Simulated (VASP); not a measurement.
# Fe (P6_3/mmc) in VASP: a series of runs

Fe is run at these levels: PBEsol; tasks: electric field gradients.

Everything below comes from runs of VASP 6.6.1. Logs are shortened: lines on timing, memory, paths and dates and some standing lists are left out, and cuts for length are marked.

### Step 1. The cell of the first run

It takes space group P6_3/mmc (No. 194, hexagonal). The conventional cell has a = 2.418 Å, b = 2.418 Å, c = 3.816 Å, α = 90.00°, β = 90.00°, γ = 120.00°. Within 3.1 Å of Fe (site symmetry -6m2) lie 12 Fe at 2.36 to 2.42 Å.

### Step 2. Electric field gradients, PBEsol (volume scaled by 0.98)

Contents of INCAR:

```
  PREC = Accurate
  ENCUT = 520
  EDIFF = 1E-8
  ISMEAR = -1
  SIGMA = 0.08
  LREAL = False
  LASPH = True
  NELM = 60
  ALGO = Normal
  ISIF = 2
  LWAVE = False
  LCHARG = False
  GGA = PS
  LEFG = True
  NBANDS = 15
```

Contents of KPOINTS:

```
Automatic mesh
0
Gamma
  17 17 10
```

Contents of POSCAR:

```
Fe
1.0
    2.4178204650      0.0000000000      0.0000000000
   -1.2089102325      2.0938939445      0.0000000000
    0.0000000000      0.0000000000      3.8161488980
Fe
2
Direct
    0.3333333333      0.6666666667      0.2500000000
    0.6666666667      0.3333333333      0.7500000000
```

Potentials or basis: VASP PAW PBE potentials, release 64 (Fe).

Run with:

```sh
$ cat potpaw_PBE.64/Fe/POTCAR > POTCAR
$ mpirun -np 1 vasp_std > vasp.out
```

OUTCAR:

```text
PREC = Accurate
   ENCUT = 520
   EDIFF = 1E-8
   ISMEAR = -1
   LREAL = False
   LASPH = True
   NELM = 60
   ISIF = 2
   GGA = PS

 ion  position               nearest neighbor table
   1  0.333  0.667  0.250-   2 2.36   2 2.36   2 2.36   2 2.36   2 2.36   2 2.36
   2  0.667  0.333  0.750-   1 2.36   1 2.36   1 2.36   1 2.36   1 2.36   1 2.36

  LATTYP: Found a hexagonal cell.
 ALAT       =     2.4178204650
 C/A-ratio  =     1.5783425417

  Lattice vectors:

 A1 = (   2.4178204650,   0.0000000000,   0.0000000000)
 A2 = (  -1.2089102325,   2.0938939445,   0.0000000000)
 A3 = (   0.0000000000,   0.0000000000,   3.8161488980)

Analysis of symmetry for initial positions (statically):
=====================================================================
 Subroutine PRICEL returns:
 Original cell was already a primitive cell.

 Routine SETGRP: Setting up the symmetry group for a
 hexagonal supercell.

 Subroutine GETGRP returns: Found 24 space group operations
 (whereof 12 operations were pure point group operations)
 out of a pool of 24 trial point group operations.

The static configuration has the point symmetry D_3d.
 The point group associated with its full space group is D_6h.

Analysis of symmetry for dynamics (positions and initial velocities):
=====================================================================
 Subroutine PRICEL returns:
 Original cell was already a primitive cell.

 Routine SETGRP: Setting up the symmetry group for a
 hexagonal supercell.

 Subroutine GETGRP returns: Found 24 space group operations
 (whereof 12 operations were pure point group operations)
 out of a pool of 24 trial point group operations.

The dynamic configuration has the point symmetry D_3d.
 The point group associated with its full space group is D_6h.

 Subroutine INISYM returns: Found 24 space group operations
 (whereof 12 operations are pure point group operations),
 and found     1 'primitive' translations

----------------------------------------------------------------------------------------

                                     Primitive cell

  volume of cell :      19.3199

  direct lattice vectors                    reciprocal lattice vectors
     2.417820465  0.000000000  0.000000000     0.413595639  0.238789553  0.000000000
    -1.208910233  2.093893944  0.000000000     0.000000000  0.477579107  0.000000000
     0.000000000  0.000000000  3.816148898     0.000000000  0.000000000  0.262044283

  length of vectors
     2.417820465  2.417820465  3.816148898     0.477579107  0.477579107  0.262044283

  position of ions in fractional coordinates (direct lattice)
     0.333333333  0.666666667  0.250000000
     0.666666667  0.333333333  0.750000000

  ion indices of the primitive-cell ions
   primitive index   ion index
                 1           1
                 2           2

----------------------------------------------------------------------------------------

 KPOINTS: Automatic mesh

Automatic generation of k-mesh.
 Grid dimensions read from file:
 generate k-points for:   17   17   10

 Generating k-lattice:

  Cartesian coordinates                     Fractional coordinates (reciprocal lattice)
     0.024329155  0.014046444  0.000000000     0.058823529  0.000000000  0.000000000
     0.000000000  0.028092889  0.000000000     0.000000000  0.058823529  0.000000000
     0.000000000  0.000000000  0.026204428     0.000000000  0.000000000  0.100000000

  Length of vectors
     0.028092889  0.028092889  0.026204428

  Shift w.r.t. Gamma in fractional coordinates (k-lattice)
     0.000000000  0.000000000  0.000000000

 Subroutine IBZKPT returns following result:
 ===========================================

 Found    198 irreducible k-points:

 Following reciprocal coordinates:
            Coordinates               Weight
  0.000000  0.000000  0.000000      1.000000
  0.058824 -0.000000  0.000000      6.000000
  0.117647  0.000000  0.000000      6.000000
  0.176471  0.000000  0.000000      6.000000
  0.235294  0.000000  0.000000      6.000000
  0.294118 -0.000000  0.000000      6.000000
[... 16 lines left out ...]
  0.411765  0.117647  0.000000     12.000000
  0.176471  0.176471  0.000000      6.000000
 [... further k-points ...]
   k-points           NKPTS =    198   k-points in BZ     NKDIM =    198   number of bands    NBANDS=     15
   number of dos      NEDOS =    301   number of ions     NIONS =      2
   total plane-waves  NPLWV =   9072
   dimension x,y,z NGX =    18 NGY =   18 NGZ =   28
   dimension x,y,z NGXF=    36 NGYF=   36 NGZF=   56
   ions per type =               2
   NGX,Y,Z   is equivalent  to a cutoff of  12.38, 12.38, 12.20 a.u.
   NGXF,Y,Z  is equivalent  to a cutoff of  24.75, 24.75, 24.40 a.u.
 SYSTEM =  unknown system
   PREC   = accura    normal or accurate (medium, high low for compatibility)
   ISTART =      0    job   : 0-new  1-cont  2-samecut
   ICHARG =      2    charge: 1-file 2-atom 10-const
   ISPIN  =      1    spin polarized calculation?
   LNONCOLLINEAR =      F non collinear calculations
   LSORBIT =      F    spin-orbit coupling
   LASPH  =      T    aspherical Exc in radial PAW
   ENCUT  =  520.0 eV  38.22 Ry    6.18 a.u.   4.50  4.50  7.10*2*pi/ulx,y,z
   NELM   =     60;   NELMIN=  2; NELMDL= -5     # of ELM steps
   EDIFF  = 0.1E-07   stopping-criterion for ELM
   LREAL  =      F    real-space projection
   EDIFFG = 0.1E-06   stopping-criterion for IOM
   NSW    =      0    number of steps for IOM
   IBRION =     -1    ionic relax: 0-MD 1-quasi-New 2-CG
   NFREE  =      0    steps in history (QN), initial steepest desc. (CG)
   ISIF   =      2    stress and relaxation
   ISYM   =      2    0-nonsym 1-usesym 2-fastsym
   POTIM  = 0.5000    time-step for ionic-motion
   TEBEG  =    0.0;   TEEND  =   0.0 temperature during run
   PSTRESS=    0.0 pullay stress
   NELECT =      16.0000    total number of electrons
   NUPDOWN=      -1.0000    fix difference up-down
   EMIN   =  10.00;   EMAX   =-10.00  energy-range for DOS
   EFERMI =   0.00;   METHOD = LEGACY
   ISMEAR =    -1;   SIGMA  =   0.08  broadening in eV -4-tet -1-fermi 0-gaus
   EFERMI_NEDOS =   21; number of points for ismear=-14 and -15
   IALGO  =     38    algorithm
   IMIX   =      4    mixing-type and parameters
     AMIX     =   0.40;   BMIX     =  1.00
     AMIX_MAG =   1.60;   BMIX_MAG =  1.00
  volume/ion in A,a.u.               =       9.66        65.19
  Fermi-wavevector in a.u.,A,eV,Ry     =   1.537376  2.905220 32.157716  2.363525
  Thomas-Fermi vector in A             =   2.643894
   LORBIT       =      0    0 simple, 1 ext, 2 COOP (PROOUT), +10 PAW based schemes
   GGA     = PS    functional components
   LHFCALC =     F    Hartree Fock is set to
   AEXX    =    0.0000 exact exchange contribution
   IVDW    =     0    specifies the selected vdW correction
   LEPSILON=     F    determine dielectric tensor
   LRPA    =     F    only Hartree local field effects (RPA)
 non-spin polarized calculation
  energy-cutoff  :      520.00
  volume of cell :       19.32
 maximum number of plane-waves:       540
 NGX is ok and might be reduce to    18
   NGX =  9   NGY =  9   NGZ = 15

 number of electron      15.9999996 magnetization

 Free energy of the ion-electron system (eV)
  ---------------------------------------------------
  ext. energy  EPLUGINS =         0.00000000
  ---------------------------------------------------
  free energy    TOTEN  =       -17.89129599 eV

  energy without entropy =      -17.83957863  energy(sigma->0) =      -17.86543731

 E-fermi :   7.3698     XC(G=0): -14.2680

 val. band max:        7.3679044114   @ k =   0.2941  -0.0000   0.0000
 cond. band min:       7.3767781891   @ k =   0.2941  -0.0000   0.1000
 fundamental gap:      0.0088737777
 Fermi energy:         7.3697929281

 k-point     1 :       0.0000    0.0000    0.0000
  band No.  band energies     occupation
      1      -1.9061      2.00000
      2       2.0752      2.00000
      3       5.5694      2.00000
      4       5.5694      2.00000
      5       5.7228      2.00000
      6       6.0813      2.00000
      7       6.0813      2.00000
      8       6.4456      1.99998
      9       6.4456      1.99998
     10       7.9175      0.00212
     11       8.1421      0.00013
     12       8.1421      0.00013
     13      16.6981      0.00000
     14      29.6644      0.00000
     15      33.5091      0.00000
[... 397 lines left out ...]
 k-point    24 :       0.1765    0.1765    0.0000
  band No.  band energies     occupation
      1       1.2085      2.00000
      2       3.4286      2.00000
      3       3.7742      2.00000
      4       3.9583      2.00000
      5       5.3151      2.00000
      6       5.7420      2.00000
      7       6.1643      2.00000
      8       6.8627      1.99647
      9       7.4845      0.38510
     10       8.0554      0.00038
     11       8.3768      0.00001
     12      15.0618      0.00000
     13      17.0812      0.00000
     14      21.2849      0.00000
     15      22.1229      0.00000

 [... further k-points ...]
[... 5 lines left out ...]
  --------------------------------------------------------------------------------------
  -------------------------------------------------------------------------------------
  Total        0.5661118      0.5661118      0.6927978      0.0000000      0.0000000      0.0000000
  in kB       46.9470997     46.9470997     57.4530475      0.0000000      0.0000000      0.0000000
  external PRESSURE =      50.4490823 kB  Pullay stress =       0.0000000 kB

 VOLUME and BASIS-vectors are now :
 -----------------------------------------------------------------------------
  energy-cutoff  :      520.00
  volume of cell :       19.32
      direct lattice vectors                 reciprocal lattice vectors
     2.417820465  0.000000000  0.000000000     0.413595639  0.238789553  0.000000000
    -1.208910233  2.093893944  0.000000000     0.000000000  0.477579107  0.000000000
     0.000000000  0.000000000  3.816148898     0.000000000  0.000000000  0.262044283

 POSITION                                       TOTAL-FORCE (eV/Angst)
 -----------------------------------------------------------------------------------
     -0.00000      1.39593      0.95404        -0.000000      0.000000      0.000000
      1.20891      0.69796      2.86211         0.000000     -0.000000      0.000000
 -----------------------------------------------------------------------------------
    total drift:                                0.000000     -0.000000     -0.000000

  FREE ENERGIE OF THE ION-ELECTRON SYSTEM (eV)
  ---------------------------------------------------
  free  energy   TOTEN  =       -17.8912959853 eV

  energy  without entropy=      -17.8395786331  energy(sigma->0) =      -17.86543731

 Electric field gradients (V/A^2)
---------------------------------------------------------------------
 ion       V_xx      V_yy      V_zz      V_xy      V_xz      V_yz
---------------------------------------------------------------------
   1       4.234     4.235    -8.469     0.001     0.000    -0.000
   2       4.234     4.235    -8.469     0.001    -0.000     0.000
---------------------------------------------------------------------

 Electric field gradients after diagonalization (V/A^2)
 (convention: |V_zz| > |V_xx| > |V_yy|)
----------------------------------------------------------------------
 ion       V_xx      V_yy      V_zz     asymmetry (V_yy - V_xx)/ V_zz
----------------------------------------------------------------------
   1       4.235     4.234    -8.469       0.000
   2       4.235     4.234    -8.469       0.000
----------------------------------------------------------------------

           NMR quadrupolar parameters

 Cq : quadrupolar parameter    Cq=e*Q*V_zz/h
 eta: asymmetry parameters     (V_yy - V_xx)/ V_zz
 Q  : nuclear electric quadrupole moment in mb (millibarn)
----------------------------------------------------------------------
 ion       Cq(MHz)       eta       Q (mb)
----------------------------------------------------------------------
   1      -0.020       0.000       1.000
   2      -0.020       0.000       1.000
----------------------------------------------------------------------
```

It took 41 s on 1 thread of Intel Xeon Platinum 8124M at 3.00GHz (Skylake/Cascade Lake), shared host; peak memory 0.16 GiB.

What came out:

- Free energy: -17.8913 eV
- Pressure: 5.0 GPa
- Band gap on the k mesh: zero (band 8 reaches 8.27 eV, above the bottom of band 9 at 6.30 eV)

Stress tensor (GPa, compression positive):
```
4.69 0.00 0.00
0.00 4.69 0.00
0.00 0.00 5.75
```

Electric field gradients, principal values (V/Å²):
```
atom  least  middle  greatest (by size)
1 Fe  4.234   4.235              -8.469
2 Fe  4.234   4.235              -8.469
```

Caveat: the cell differs from its parent crystal (volume scaled by 0.98); without QUAD_EFG the Cq values of the log hold for a quadrupole moment of 1 mb, not for the nuclei; the PAW data sets were made with another functional, which shifts forces and pressure a little; the run has no spin polarisation. Spin polarisation is off, so any magnetic state and its effect on volume and gap are missing.

### Step 3. Electric field gradients, PBEsol

This run uses another cell than the first one, of 9.86 Å³/atom, 1.020 times its volume.

Contents of INCAR:

```
PREC     = Accurate       # precision mode
ENCUT    = 520            # plane-wave cutoff, eV
EDIFF    = 1E-8           # SCF threshold, eV
ISMEAR   = -1             # smearing method
SIGMA    = 0.08           # smearing width, eV
LREAL    = F              # projectors in reciprocal space
LASPH    = T              # aspherical terms in the spheres
NELM     = 100            # most SCF steps
ALGO     = Normal         # electronic algorithm
ISIF     = 2              # what is computed and relaxed
LWAVE    = F              # write WAVECAR
LCHARG   = F              # write CHGCAR
GGA      = PS             # functional
LEFG     = T            
NBANDS   = 15             # bands
```

KPOINTS is that of step 2.

Contents of POSCAR:

```
Fe
1.0
    2.4341575853      0.0000000000      0.0000000000
   -1.2170787927      2.1080423057      0.0000000000
    0.0000000000      0.0000000000      3.8419344700
Fe
2
Direct
    0.3333333333      0.6666666667      0.2500000000
    0.6666666667      0.3333333333      0.7500000000
```

Potentials or basis: VASP PAW PBE potentials, release 64 (Fe).

Run with:

```sh
$ cat potpaw_PBE.64/Fe/POTCAR > POTCAR
$ mpirun -np 1 vasp_std > vasp.out
```

OUTCAR:

```text
PREC = Accurate
   ENCUT = 520
   EDIFF = 1E-8
   ISMEAR = -1
   LREAL = F
   LASPH = T
   NELM = 100
   ISIF = 2
   GGA = PS

 ion  position               nearest neighbor table
   1  0.333  0.667  0.250-   2 2.38   2 2.38   2 2.38   2 2.38   2 2.38   2 2.38
   2  0.667  0.333  0.750-   1 2.38   1 2.38   1 2.38   1 2.38   1 2.38   1 2.38

  LATTYP: Found a hexagonal cell.
 ALAT       =     2.4341575853
 C/A-ratio  =     1.5783425417

  Lattice vectors:

 A1 = (   2.4341575853,   0.0000000000,   0.0000000000)
 A2 = (  -1.2170787927,   2.1080423057,   0.0000000000)
 A3 = (   0.0000000000,   0.0000000000,   3.8419344700)

Analysis of symmetry for initial positions (statically):
=====================================================================
 Subroutine PRICEL returns:
 Original cell was already a primitive cell.

 Routine SETGRP: Setting up the symmetry group for a
 hexagonal supercell.

 Subroutine GETGRP returns: Found 24 space group operations
 (whereof 12 operations were pure point group operations)
 out of a pool of 24 trial point group operations.

The static configuration has the point symmetry D_3d.
 The point group associated with its full space group is D_6h.

Analysis of symmetry for dynamics (positions and initial velocities):
=====================================================================
 Subroutine PRICEL returns:
 Original cell was already a primitive cell.

 Routine SETGRP: Setting up the symmetry group for a
 hexagonal supercell.

 Subroutine GETGRP returns: Found 24 space group operations
 (whereof 12 operations were pure point group operations)
 out of a pool of 24 trial point group operations.

[... 169 lines left out ...]
     12       7.8796      0.00017
     13      16.2426      0.00000
     14      29.2626      0.00000
[... 401 lines left out ...]
      2       3.2933      2.00000
      3       3.6335      2.00000
      4       3.8176      2.00000
      5       5.1356      2.00000
      6       5.5480      2.00000
      7       5.9566      2.00000
      8       6.6377      1.99571
      9       7.2415      0.39356
     10       7.7932      0.00050
     11       8.1063      0.00001
     12      14.6747      0.00000
     13      16.6502      0.00000
     14      20.8287      0.00000
     15      21.6242      0.00000

 [... further k-points ...]
[... 5 lines left out ...]
  --------------------------------------------------------------------------------------
  -------------------------------------------------------------------------------------
  Total       -0.2292565     -0.2292565     -0.1373911      0.0000000      0.0000000      0.0000000
  in kB      -18.6317767    -18.6317767    -11.1658386      0.0000000      0.0000000      0.0000000
  external PRESSURE =     -16.1431307 kB  Pullay stress =       0.0000000 kB

 VOLUME and BASIS-vectors are now :
 -----------------------------------------------------------------------------
  energy-cutoff  :      520.00
  volume of cell :       19.71
      direct lattice vectors                 reciprocal lattice vectors
     2.434157585  0.000000000  0.000000000     0.410819746  0.237186891  0.000000000
    -1.217078793  2.108042306  0.000000000     0.000000000  0.474373781  0.000000000
     0.000000000  0.000000000  3.841934470     0.000000000  0.000000000  0.260285543

 POSITION                                       TOTAL-FORCE (eV/Angst)
 -----------------------------------------------------------------------------------
     -0.00000      1.40536      0.96048         0.000000      0.000000      0.000000
      1.21708      0.70268      2.88145         0.000000     -0.000000      0.000000
 -----------------------------------------------------------------------------------
    total drift:                                0.000000     -0.000000     -0.000000

  FREE ENERGIE OF THE ION-ELECTRON SYSTEM (eV)
  ---------------------------------------------------
  free  energy   TOTEN  =       -17.8953620543 eV

  energy  without entropy=      -17.8421425514  energy(sigma->0) =      -17.86875230

 Electric field gradients (V/A^2)
---------------------------------------------------------------------
 ion       V_xx      V_yy      V_zz      V_xy      V_xz      V_yz
---------------------------------------------------------------------
   1       4.083     4.083    -8.167     0.000     0.000    -0.000
   2       4.083     4.083    -8.167     0.000    -0.000     0.000
---------------------------------------------------------------------

 Electric field gradients after diagonalization (V/A^2)
 (convention: |V_zz| > |V_xx| > |V_yy|)
----------------------------------------------------------------------
 ion       V_xx      V_yy      V_zz     asymmetry (V_yy - V_xx)/ V_zz
----------------------------------------------------------------------
   1       4.084     4.083    -8.167       0.000
   2       4.084     4.083    -8.167       0.000
----------------------------------------------------------------------

           NMR quadrupolar parameters

 Cq : quadrupolar parameter    Cq=e*Q*V_zz/h
 eta: asymmetry parameters     (V_yy - V_xx)/ V_zz
 Q  : nuclear electric quadrupole moment in mb (millibarn)
----------------------------------------------------------------------
 ion       Cq(MHz)       eta       Q (mb)
----------------------------------------------------------------------
   1      -0.020       0.000       1.000
   2      -0.020       0.000       1.000
----------------------------------------------------------------------
```

It took 45 s on 1 thread of Intel Xeon Platinum 8124M at 3.00GHz (Skylake/Cascade Lake), shared host; peak memory 0.16 GiB.

Results:

```yaml
Free_energy: -17.8954 eV
Pressure: -1.6 GPa
Band_gap_on_the_k_mesh: zero (band 8 reaches 8.01 eV, above the bottom of band 9 at 6.09 eV)
```

Stress tensor (GPa, compression positive):
```
-1.86  0.00  0.00
 0.00 -1.86  0.00
 0.00  0.00 -1.12
```

Electric field gradients, principal values (V/Å²):
```csv
atom,least,middle,greatest (by size)
1 Fe,4.083,4.084,-8.167
2 Fe,4.083,4.084,-8.167
```

Caveat: without QUAD_EFG the Cq values of the log hold for a quadrupole moment of 1 mb, not for the nuclei; the PAW data sets were made with another functional, which shifts forces and pressure a little; the run has no spin polarisation. Spin polarisation is off, so any magnetic state and its effect on volume and gap are missing.

(Part 1 of 2 ends here.)
